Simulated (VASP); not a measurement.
A run of VASP 6.6.1:

Contents of INCAR:

```
SYSTEM = Co
PREC = Accurate
ENCUT = 450
EDIFF = 1E-6
ISMEAR = -1
SIGMA = 0.05
LREAL = .FALSE.
LASPH = .TRUE.
NELM = 300
ALGO = Normal
ISIF = 2
LWAVE = .FALSE.
LCHARG = .FALSE.
ISPIN = 2
MAGMOM = 2 -1 2 -1 2 -1
LORBIT = 11
LMAXMIX = 4
LDIPOL = .TRUE.
IDIPOL = 3
DIPOL = 0.5 0.5 0.500
GGA = PE
NBANDS = 40
GGA_COMPAT = .FALSE.
NELMDL = -8
AMIX = 0.1
BMIX = 1E-4
AMIX_MAG = 0.4
BMIX_MAG = 1E-4
KPAR = 4
```

File KPOINTS:

```
regular mesh
0
G
  12 12 1
  0 0 0
```

POSCAR

```
Co
1.0
    2.5395032940      0.0000000000      0.0000000000
   -1.2697516470      2.1992743656      0.0000000000
    0.0000000000      0.0000000000     25.3674787838
Co
6
Direct
    0.6666666667      0.3333333333      0.2956541351
    0.3333333333      0.6666666667      0.3773924811
    0.0000000000      0.0000000000      0.4591308270
    0.6666666667      0.3333333333      0.5408691730
    0.3333333333      0.6666666667      0.6226075189
    0.0000000000      0.0000000000      0.7043458649
```

Potentials or basis: VASP PAW PBE potentials, release 64 (Co).

Command:

```sh
$ cat potpaw_PBE.64/Co/POTCAR > POTCAR
$ mpirun -np 4 vasp_std > vasp.out
```

Hardware: 4 MPI ranks on AMD EPYC 9R45 96-Core Processor (Zen 5), on a shared host.

How long does it take, and how much memory?

Run time: 3.9 min on 4 MPI ranks on AMD EPYC 9R45 96-Core Processor (Zen 5) (shared host), peak memory 0.33 GiB a rank. Counts: scf iterations 116, k points 19.
